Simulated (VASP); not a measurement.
Write the native input for VASP 6.6.1 that does the following.

- Task: relaxation of cell and atoms
- Functional: PBE
- Dispersion: D3(BJ)
- Potentials or basis: VASP PAW PBE potentials, release 64 (Ti_sv, Al)
- Cutoff: 600 eV
- k mesh: 16 × 16 × 16
- Occupations: gaussian, width 0.1 eV
- Spin: no spin polarisation
- Dipole correction: no
- Further INCAR settings: ALGO = Fast; EDIFF = 1e-06; IBRION = 2; EDIFFG = -0.005; NSW = 70; ISIF = 3

The structure of TiAl3 lies in POSCAR:

```
TiAl3
1.0
   -1.9226734295      1.9226734295      4.3114047958
    1.9226734295     -1.9226734295      4.3114047958
    1.9226734295      1.9226734295     -4.3114047958
Ti Al
1 3
Direct
    0.0000000000      0.0000000000      0.0000000000
    0.5000000000      0.5000000000      0.0000000000
    0.7500000000      0.2500000000      0.5000000000
    0.2500000000      0.7500000000      0.5000000000
```

The input as run:

INCAR

```
SYSTEM = TiAl3
PREC = Accurate
ENCUT = 600
EDIFF = 1E-6
ISMEAR = 0
SIGMA = 0.1
LREAL = .False.
LASPH = .True.
NELM = 80
ALGO = Fast
ISIF = 3
LWAVE = .False.
LCHARG = .False.
GGA = PE
IVDW = 12
IBRION = 2
NSW = 70
EDIFFG = -0.005
```

KPOINTS

```
Automatic mesh
0
Gamma
  16 16 16
  0 0 0
```

Potentials or basis: VASP PAW PBE potentials, release 64 (Ti_sv, Al).

Run with:

```bash
$ cat potpaw_PBE.64/Ti_sv/POTCAR potpaw_PBE.64/Al/POTCAR > POTCAR
$ mpirun -np 1 vasp_std > vasp.out
```

Results of the run:

| Item | Value |
| --- | --- |
| Relaxed volume | 15.28 Å³/atom |
| Relaxed cell | a = 5.023 Å, b = 5.023 Å, c = 5.023 Å, α = 135.62°, β = 135.62°, γ = 64.57° |
| Space group after relaxing (to 0.1 Å) | I4/mmm (No. 139) |
| Energy gained by relaxing | 9.3 meV/atom |
| Ionic steps | 7 |
| Pressure after relaxing | 0.0 GPa |
| Band gap on the k mesh | zero (an odd number of electrons rules out a gap without spin polarisation) |
| Dispersion energy per atom | -0.435 eV |

It took 45 min on 1 thread of Intel(R) Xeon(R) 6975P-C (Granite Rapids), with other jobs on the host, peak memory 0.62 GiB.
